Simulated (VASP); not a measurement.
# CuSi16 (a cell with a defect) in VASP: notebook

The runs below take CuSi16 (a cell with a defect) through single point, with PBE.

Program: VASP 6.6.1. These are calculated values, not measurements. Logs are shortened: lines on timing, memory, paths and dates and some standing lists are left out, and cuts for length are marked.

## Step 1: The cell of the first run

The cell holds a defect, 17 atoms: a = 7.679 Å, b = 7.679 Å, c = 7.679 Å, α = 60.00°, β = 60.00°, γ = 60.00°.

## Step 2: Single point, PBE

INCAR reads:

```
SYSTEM = CuSi16
ALGO = Normal
EDIFF = 1E-6
ENCUT = 520
GGA = PE
GGA_COMPAT = .FALSE.
ISIF = 2
ISMEAR = 0
LASPH = .TRUE.
LCHARG = .TRUE.
LELF = .TRUE.
LREAL = .FALSE.
LVHAR = .TRUE.
LWAVE = .FALSE.
NBANDS = 52
NELECT = 74.0
NELM = 120
PREC = Accurate
SIGMA = 0.02
```

KPOINTS reads:

```
k-points
0
G
  1 1 1
  0 0 0
```

POSCAR reads:

```
CuSi16
1.0
    0.0000000000      5.4300000000      5.4300000000
    5.4300000000      0.0000000000      5.4300000000
    5.4300000000      5.4300000000      0.0000000000
Si Cu
16 1
Direct
   -0.1098540516      0.1307234807     -0.0668890424
    0.1787177716      0.2557962247     -0.1860625230
    0.1238975138     -0.0403299263      0.4614465009
   -0.1497184162      0.2582482505      0.5993795580
    0.2209327808      0.5059679558     -0.1461117864
    0.0988404236      0.7686864641      0.0229380295
   -0.0461503683      0.5630174033      0.4097962247
    0.2281322284      0.5936243094      0.4976025783
    0.4919299263     -0.1323860958      0.2229888582
    0.5666790976      0.1392562615      0.2007129834
    0.3943083794     -0.0911520258      0.5487435543
    0.3967498158     -0.1796757827      1.0010129834
    0.5523913444      0.4760305709      0.2255003683
    0.8399175875      0.5615689687      0.1691313996
    0.5550756906      0.5501734807      0.5134001842
    0.6368453039      0.6471596685      0.7245906077
    0.3093453039      0.2782749540      0.4561939227
```

Potentials or basis: VASP PAW PBE potentials, release 64 (Si, Cu).

The run is started by

```bash
> cat potpaw_PBE.64/Si/POTCAR potpaw_PBE.64/Cu/POTCAR > POTCAR
> mpirun -np 1 vasp_gam > vasp.out
```

OUTCAR:

```text
SYSTEM = CuSi16
   EDIFF = 1E-6
   ENCUT = 520
   GGA = PE
   ISIF = 2
   ISMEAR = 0
   LASPH = .TRUE.
   LREAL = .FALSE.
   NELECT = 74.0
   NELM = 120
   PREC = Accurate

 ion  position               nearest neighbor table
   1  0.890  0.131  0.933-  10 2.29   6 2.35   4 2.37   2 2.43
   2  0.179  0.256  0.814-   5 2.28  17 2.35   1 2.43   8 2.56  12 2.84
   3  0.124  0.960  0.461-  11 2.29   8 2.41   9 2.44   4 2.49
   4  0.850  0.258  0.599-   7 2.35  15 2.35   1 2.37   3 2.49  14 2.95  16 2.99
   5  0.221  0.506  0.854-   2 2.28   8 2.45   6 2.48  15 2.61  14 2.70
   6  0.099  0.769  0.023-   1 2.35  12 2.42   5 2.48   7 2.51  14 2.62  11 3.13
   7  0.954  0.563  0.410-   4 2.35  14 2.41  16 2.51   6 2.51  17 2.57   8 2.65  15 2.79
   8  0.228  0.594  0.498-  17 2.33   3 2.41  13 2.41  15 2.42   5 2.45   2 2.56   7 2.65   9 2.92

   9  0.492  0.868  0.223-  10 2.34  11 2.37  15 2.37  12 2.39   3 2.44  14 2.53  13 2.80   8 2.92

  10  0.567  0.139  0.201-  17 2.24   1 2.29   9 2.34  11 2.47  13 2.63
  11  0.394  0.909  0.549-   3 2.29  16 2.32  17 2.36   9 2.37  10 2.47  15 2.49   6 3.13
  12  0.397  0.820  0.001-   9 2.39  13 2.39   6 2.42  16 2.48   2 2.84
  13  0.552  0.476  0.226-  14 2.39  12 2.39  17 2.40   8 2.41  15 2.56  10 2.63   9 2.80
  14  0.840  0.562  0.169-  13 2.39   7 2.41  15 2.44   9 2.53   6 2.62   5 2.70   4 2.95
  15  0.555  0.550  0.513-   4 2.35   9 2.37   8 2.42  14 2.44  11 2.49  16 2.50  13 2.56   5 2.61
                             7 2.79
  16  0.637  0.647  0.725-  11 2.32  12 2.48  15 2.50   7 2.51   4 2.99
  17  0.309  0.278  0.456-  10 2.24   8 2.33   2 2.35  11 2.36  13 2.40   7 2.57

  LATTYP: Found a face centered cubic cell.
 ALAT       =    10.8600000000

  Lattice vectors:

 A1 = (   0.0000000000,   5.4300000000,   5.4300000000)
 A2 = (   5.4300000000,   0.0000000000,   5.4300000000)
 A3 = (   5.4300000000,   5.4300000000,   0.0000000000)

Analysis of symmetry for initial positions (statically):
=====================================================================
 Subroutine PRICEL returns:
 Original cell was already a primitive cell.

 Routine SETGRP: Setting up the symmetry group for a
 face centered cubic supercell.

 Subroutine GETGRP returns: Found  1 space group operations
 (whereof  1 operations were pure point group operations)
 out of a pool of 48 trial point group operations.

The static configuration has the point symmetry C_1 .

Analysis of symmetry for dynamics (positions and initial velocities):
=====================================================================
 Subroutine PRICEL returns:
 Original cell was already a primitive cell.

 Routine SETGRP: Setting up the symmetry group for a
 face centered cubic supercell.

 Subroutine GETGRP returns: Found  1 space group operations
 (whereof  1 operations were pure point group operations)
 out of a pool of 48 trial point group operations.

The dynamic configuration has the point symmetry C_1 .

 Subroutine INISYM returns: Found  1 space group operations
 (whereof  1 operations are pure point group operations),
 and found     1 'primitive' translations

----------------------------------------------------------------------------------------

                                     Primitive cell

  volume of cell :     320.2060

  direct lattice vectors                    reciprocal lattice vectors
     0.000000000  5.430000000  5.430000000    -0.092081031  0.092081031  0.092081031
     5.430000000  0.000000000  5.430000000     0.092081031 -0.092081031  0.092081031
     5.430000000  5.430000000  0.000000000     0.092081031  0.092081031 -0.092081031

  length of vectors
     7.679179644  7.679179644  7.679179644     0.159489025  0.159489025  0.159489025

  position of ions in fractional coordinates (direct lattice)
     0.890145948  0.130723481  0.933110958
     0.178717772  0.255796225  0.813937477
     0.123897514  0.959670074  0.461446501
     0.850281584  0.258248251  0.599379558
     0.220932781  0.505967956  0.853888214
     0.098840424  0.768686464  0.022938029
[... 50 lines left out ...]
   PSTRESS=    0.0 pullay stress
   NELECT =      74.0000    total number of electrons
   NUPDOWN=      -1.0000    fix difference up-down
   EMIN   =  10.00;   EMAX   =-10.00  energy-range for DOS
   EFERMI =   0.00;   METHOD = LEGACY
   ISMEAR =     0;   SIGMA  =   0.02  broadening in eV -4-tet -1-fermi 0-gaus
   EFERMI_NEDOS =   21; number of points for ismear=-14 and -15
   IALGO  =     38    algorithm
   IMIX   =      4    mixing-type and parameters
     AMIX     =   0.40;   BMIX     =  1.00
     AMIX_MAG =   1.60;   BMIX_MAG =  1.00
  volume/ion in A,a.u.               =      18.84       127.11
  Fermi-wavevector in a.u.,A,eV,Ry     =   1.004636  1.898488 13.732283  1.009294
  Thomas-Fermi vector in A             =   2.137265
   LORBIT       =      0    0 simple, 1 ext, 2 COOP (PROOUT), +10 PAW based schemes
   GGA     = PE    functional components
   LHFCALC =     F    Hartree Fock is set to
   AEXX    =    0.0000 exact exchange contribution
   IVDW    =     0    specifies the selected vdW correction
   LEPSILON=     F    determine dielectric tensor
   LRPA    =     F    only Hartree local field effects (RPA)
 non-spin polarized calculation
 Gauss-broadening in eV      SIGMA  =   0.02
  energy-cutoff  :      520.00
  volume of cell :      320.21
 maximum number of plane-waves:      4305
 NGX is ok and might be reduce to    60

 number of electron      74.0000000 magnetization

 Free energy of the ion-electron system (eV)
  ---------------------------------------------------
  ext. energy  EPLUGINS =         0.00000000
  ---------------------------------------------------
  free energy    TOTEN  =       -83.35546535 eV

  energy without entropy =      -83.35546535  energy(sigma->0) =      -83.35546535

 E-fermi :   6.1579     XC(G=0):  -9.5772

 val. band max:        6.0618364462   @ k =   0.0000   0.0000   0.0000
 cond. band min:       6.4320941604   @ k =   0.0000   0.0000   0.0000
 fundamental gap:      0.3702577142
 Fermi energy:         6.1578514258

 k-point     1 :       0.0000    0.0000    0.0000
  band No.  band energies     occupation
      1      -6.9081      2.00000
      2      -4.2966      2.00000
      3      -4.0682      2.00000
      4      -3.8869      2.00000
      5      -3.5823      2.00000
      6      -3.0150      2.00000
[... 41 lines left out ...]
     48       8.7596      0.00000
     49       9.0138      0.00000
 [bands above 49 left out]

------------------------ aborting loop because EDIFF is reached ----------------------------------------

  FORCE on cell =-STRESS in cart. coord.  units (eV):
  Direction    XX          YY          ZZ          XY          YZ          ZX
  --------------------------------------------------------------------------------------
  -------------------------------------------------------------------------------------
  Total        2.8935243     11.8770362      3.1649014      1.7470402     -0.8534010      2.1849259
  in kB       14.4779885     59.4277350     15.8358466      8.7414605     -4.2700625     10.9324576
  external PRESSURE =      29.9138567 kB  Pullay stress =       0.0000000 kB

 VOLUME and BASIS-vectors are now :
 -----------------------------------------------------------------------------
  energy-cutoff  :      520.00
  volume of cell :      320.21
      direct lattice vectors                 reciprocal lattice vectors
     0.000000000  5.430000000  5.430000000    -0.092081031  0.092081031  0.092081031
     5.430000000  0.000000000  5.430000000     0.092081031 -0.092081031  0.092081031
     5.430000000  5.430000000  0.000000000     0.092081031  0.092081031 -0.092081031

 POSITION                                       TOTAL-FORCE (eV/Angst)
 -----------------------------------------------------------------------------------
      5.77662      9.90028      5.54332        -0.080754      0.064834     -0.115348
      5.80865      5.39012      2.35941         0.097165      0.172335     -0.076731
      7.71666      3.17842      5.88377        -0.081226      0.013737      0.067605
      4.65692      7.87166      6.01932        -0.006611      0.094109      0.061982
      7.38402      5.83628      3.94707        -0.113492      0.040303      0.104795
      4.29852      0.66126      4.71067        -0.032155     -0.048987     -0.102463
[... 9 lines left out ...]
      7.44860      7.39260      6.97215        -0.139811     -0.040068      0.127333
      3.98817      4.15688      3.19078        -0.027382      0.002891      0.021813
 -----------------------------------------------------------------------------------
    total drift:                                0.000211     -0.000253     -0.000194

  FREE ENERGIE OF THE ION-ELECTRON SYSTEM (eV)
  ---------------------------------------------------
  free  energy   TOTEN  =       -83.3554653482 eV

  energy  without entropy=      -83.3554653482  energy(sigma->0) =      -83.35546535
```

Run time: 92 s. Hardware: 1 thread of Intel Xeon (Emerald Rapids), shared host; peak memory 0.46 GiB.

Results:

| Quantity | Value |
| --- | --- |
| Free energy | -83.3555 eV |
| Largest force | 0.280 eV/Å |

Forces in eV/Å, atoms in the order of the input:
```
Si  -0.081  0.065 -0.115
Si   0.097  0.172 -0.077
Si  -0.081  0.014  0.068
Si  -0.007  0.094  0.062
Si  -0.113  0.040  0.105
Si  -0.032 -0.049 -0.102
Si   0.201  0.010  0.082
Si   0.173 -0.068 -0.034
Si   0.069 -0.191 -0.192
Si  -0.158 -0.024  0.006
Si  -0.049  0.020  0.111
Si  -0.018  0.218  0.135
Si   0.019 -0.153 -0.008
Si   0.076  0.055 -0.116
Si   0.072 -0.167 -0.073
Si  -0.140 -0.040  0.127
Cu  -0.027  0.003  0.022
```

Caveat: the k points lie up to 1.00 Å⁻¹ apart, too coarse for converged energies, forces and pressures; the cell carries a net charge on a neutralising background, which shifts energy and pressure; the cell is charged against a uniform background, so pressure and absolute levels hang on convention.

## Step 3: Single point, PBE

INCAR reads:

```
PREC     = Accurate       # precision mode
ENCUT    = 520            # plane-wave cutoff, eV
EDIFF    = 1E-6           # SCF threshold, eV
ISMEAR   = 0              # smearing method
SIGMA    = 0.02           # smearing width, eV
LREAL    = F              # projectors in reciprocal space
LASPH    = T              # aspherical terms in the spheres
NELM     = 120            # most SCF steps
ALGO     = Normal         # electronic algorithm
ISIF     = 2              # what is computed and relaxed
LWAVE    = F              # write WAVECAR
LCHARG   = F              # write CHGCAR
GGA      = PE             # functional
NBANDS   = 52             # bands
NELECT   = 74.0         
GGA_COMPAT= F
```

KPOINTS reads:

```
Automatic mesh
0
Gamma
  1 1 1
```

POSCAR reads:

```
CuSi16
1.0
    0.0000000000      5.4300000000      5.4300000000
    5.4300000000      0.0000000000      5.4300000000
    5.4300000000      5.4300000000      0.0000000000
Si Cu
16 1
Direct
    0.0806920810     -0.0618307551     -0.0229589319
    0.3890791897      0.0405745856     -0.1999988950
    0.0899818600     -0.0347244015      0.5520339779
   -0.1595960405      0.1960313996      0.7725776243
    0.0819240331      0.3776238490     -0.0111430018
    0.1551236648      0.5587851750      0.1104302947
   -0.2430072744      0.5246288214      0.5057196133
   -0.0229302026      0.6755979742      0.7019563536
    0.5088121547      0.1575720074     -0.0464725599
    0.7874046961      0.0796107735      0.2476277164
    0.3800706262      0.0352398711      0.4866479742
    0.7210074586      0.1095888582      0.5810148250
    0.4056725599      0.3724777164      0.3032390424
    0.6658946593      0.7582648250     -0.0473346225
    0.7149646409      0.4120325967      0.2532101289
    0.6798382136      0.8192453959      0.5863840700
    0.1110031308      0.3250300184      0.6968476980
```

Potentials or basis: VASP PAW PBE potentials, release 64 (Si, Cu).

The run is started by

```bash
> cat potpaw_PBE.64/Si/POTCAR potpaw_PBE.64/Cu/POTCAR > POTCAR
> mpirun -np 1 vasp_gam > vasp.out
```

It took 1.8 min on 1 thread of Intel Xeon (Emerald Rapids), shared host; peak memory 0.45 GiB.

The run converged. Its results:

```
Free energy   : -82.7728 eV
Largest force : 0.681 eV/Å
```

Forces in eV/Å, atoms in the order of the input:
```
Si  -0.237  0.074 -0.077
Si   0.472 -0.083 -0.232
Si   0.178 -0.126 -0.188
Si   0.091  0.043 -0.069
Si  -0.265  0.231 -0.041
Si   0.002  0.126  0.084
Si  -0.637  0.100 -0.218
Si  -0.024  0.092 -0.174
Si  -0.069  0.100  0.149
Si  -0.086 -0.224  0.113
Si   0.196  0.113  0.258
Si   0.184  0.216 -0.126
Si  -0.334 -0.174  0.049
Si  -0.100 -0.008  0.046
Si   0.338 -0.153  0.148
Si   0.482  0.122  0.003
Cu  -0.193 -0.450  0.275
```

Levels at points of the mesh, in eV from the Fermi level:
```
           k point  band 35  band 36  band 37  band 38  band 39  band 40
(0.00, 0.00, 0.00)    -0.50    -0.27    -0.10     0.67     0.91     1.14
```

Caveat: the k points lie up to 1.00 Å⁻¹ apart, too coarse for converged energies, forces and pressures; the cell carries a net charge on a neutralising background, which shifts energy and pressure; the cell is charged against a uniform background, so pressure and absolute levels hang on convention.

## Step 4: Single point, PBE

INCAR reads:

```
ALGO     = Normal         # electronic algorithm
EDIFF    = 1E-6           # SCF threshold, eV
ENCUT    = 520            # plane-wave cutoff, eV
GGA      = PE             # functional
GGA_COMPAT= F            
ISIF     = 2              # what is computed and relaxed
ISMEAR   = 0              # smearing method
LASPH    = T              # aspherical terms in the spheres
LCHARG   = F              # write CHGCAR
LREAL    = F              # projectors in reciprocal space
LWAVE    = F              # write WAVECAR
NBANDS   = 52             # bands
NELECT   = 74.0         
NELM     = 120            # most SCF steps
PREC     = Accurate       # precision mode
SIGMA    = 0.02           # smearing width, eV
```

KPOINTS reads:

```
k-points
0
Gamma
  1 1 1
```

POSCAR reads:

```
CuSi16
1.0
    0.0000000000      5.4300000000      5.4300000000
    5.4300000000      0.0000000000      5.4300000000
    5.4300000000      5.4300000000      0.0000000000
Si Cu
16 1
Direct
    0.0774895028     -0.0035465930     -0.1136517495
    0.2769088398      0.1710812155     -0.0999548803
   -0.1304709945     -0.1143487109      0.7684555249
   -0.0091854512      0.1868224678      0.5562429098
    0.0091306630      0.4961115101      0.0003223757
    0.1833398711      0.6200459484      0.0697507366
    0.0149813076      0.5343610497      0.4368785451
    0.1636266114      0.5341687845      0.6447054328
    0.5413617864     -0.0904636280      0.0462767035
    0.6992623389      0.1173702578      0.0234809392
    0.3294669429      0.0507168508      0.3316297422
    0.5592600368      0.2974480663      0.7538906077
    0.4638155617      0.3530336096      0.2082264273
    0.6497313996      0.5274849908      0.2270369245
    0.4520045120      0.6419453959      0.5173995396
    0.7550718232      0.7816607735      0.6148826888
    0.2811933702      0.2114744015      0.5765051565
```

The run is started by

```bash
> cat potpaw_PBE.64/Si/POTCAR potpaw_PBE.64/Cu/POTCAR > POTCAR
> mpirun -np 1 vasp_gam > vasp.out
```

Run time: 44 s. Hardware: 1 thread of Intel Xeon 8481C, shared host; peak memory 0.43 GiB.

Results (log left out):

| Property | Result |
| --- | --- |
| Free energy | -83.7031 eV |
| Largest force | 0.258 eV/Å |

Forces on the atoms (eV/Å):
```
Si   0.078  0.173 -0.138
Si  -0.076  0.062 -0.184
Si  -0.085  0.184  0.033
Si   0.159  0.004 -0.047
Si   0.077 -0.165  0.034
Si  -0.055 -0.093 -0.030
Si   0.128 -0.023 -0.222
Si   0.084 -0.048 -0.107
Si   0.049 -0.076  0.141
Si   0.066  0.128 -0.050
Si  -0.054  0.102 -0.029
Si  -0.062 -0.084  0.186
Si   0.000  0.072 -0.007
Si  -0.069 -0.090  0.171
Si  -0.219 -0.124  0.037
Si   0.033 -0.052 -0.009
Cu  -0.054  0.031  0.223
```

Levels at points of the mesh, in eV from the Fermi level:
| k point | band 35 | band 36 | band 37 | band 38 | band 39 | band 40 |
| --- | --- | --- | --- | --- | --- | --- |
| (0.00, 0.00, 0.00) | -0.39 | -0.24 | -0.11 | 0.68 | 0.92 | 1.21 |

Caveat: the k points lie up to 1.00 Å⁻¹ apart, too coarse for converged energies, forces and pressures; the cell carries a net charge on a neutralising background, which shifts energy and pressure; the cell is charged against a uniform background, so pressure and absolute levels hang on convention.

## Step 5: Single point, PBE

INCAR reads:

```
SYSTEM = CuSi16
PREC = Accurate
ENCUT = 520
EDIFF = 1E-6
ISMEAR = 0
SIGMA = 0.02
LREAL = .FALSE.
LASPH = .TRUE.
NELM = 120
ALGO = Normal
ISIF = 2
LWAVE = .FALSE.
LCHARG = .FALSE.
GGA = PE
NELECT = 74.0
NBANDS = 52
GGA_COMPAT = .FALSE.
```

KPOINTS reads:

```
Automatic mesh
0
G
  1 1 1
  0 0 0
```

POSCAR reads:

```
CuSi16
1.0
    0.0000000000      5.4300000000      5.4300000000
    5.4300000000      0.0000000000      5.4300000000
    5.4300000000      5.4300000000      0.0000000000
Si Cu
16 1
Direct
    0.0608523020     -0.0554515654      0.0022506446
    0.3462848987      0.0659440147     -0.1118810313
    0.1030441989     -0.0062788214      0.4468379374
   -0.0742219153      0.1350766114      0.7155186004
    0.0509727440      0.4046246777     -0.0035296501
    0.1109480663      0.5759556169      0.1463309392
   -0.2059116943      0.4999209024      0.4942549724
   -0.0199636280      0.6963765193      0.6691789134
    0.6065436464      0.0725843462     -0.0600020258
    0.6980317680      0.1225096685      0.2058485267
    0.3511841621      0.0672001842      0.5314351750
    0.7290760589      0.0851801105      0.5762220994
    0.3755888582      0.4074776243      0.3092209024
    0.6966139963      0.7229075506     -0.0379298343
    0.7178792818      0.3949803867      0.2538488950
    0.6223343462      0.8064632597      0.6563315838
    0.1766781768      0.3502776243      0.6758450276
```

The run is started by

```bash
> cat potpaw_PBE.64/Si/POTCAR potpaw_PBE.64/Cu/POTCAR > POTCAR
> mpirun -np 1 vasp_gam > vasp.out
```

It took 60 s on 1 thread of Intel Xeon 8481C, shared host; peak memory 0.45 GiB.

Results (log left out):

```
Free energy   : -82.8736 eV
Largest force : 1.069 eV/Å
```

Forces in eV/Å, atoms in the order of the input:
```
Si   0.270  0.008 -0.098
Si  -0.025  0.529 -0.376
Si   0.112  0.418  0.398
Si   0.698  0.346 -0.093
Si   0.207 -0.237 -0.049
Si   0.116  0.050 -0.108
Si   0.088  0.201  0.154
Si   0.128  0.246  0.198
Si   0.134  0.097  0.262
Si   0.024  0.268 -0.313
Si  -0.327 -0.052 -0.284
Si  -0.357 -0.282 -0.113
Si  -0.520 -0.331  0.601
Si  -0.097 -0.079  0.101
Si   0.086  0.058 -0.426
Si  -0.513 -0.287 -0.337
Cu  -0.024 -0.953  0.482
```

Levels at points of the mesh, in eV from the Fermi level:
```tsv
k point	band 34	band 35	band 36	band 37	band 38	band 39	band 40	band 41
(0.00, 0.00, 0.00)	-0.89	-0.73	-0.49	-0.09	0.57	0.81	0.89	1.06
```

Caveat: the k points lie up to 1.00 Å⁻¹ apart, too coarse for converged energies, forces and pressures; the cell carries a net charge on a neutralising background, which shifts energy and pressure; the cell is charged against a uniform background, so pressure and absolute levels hang on convention.
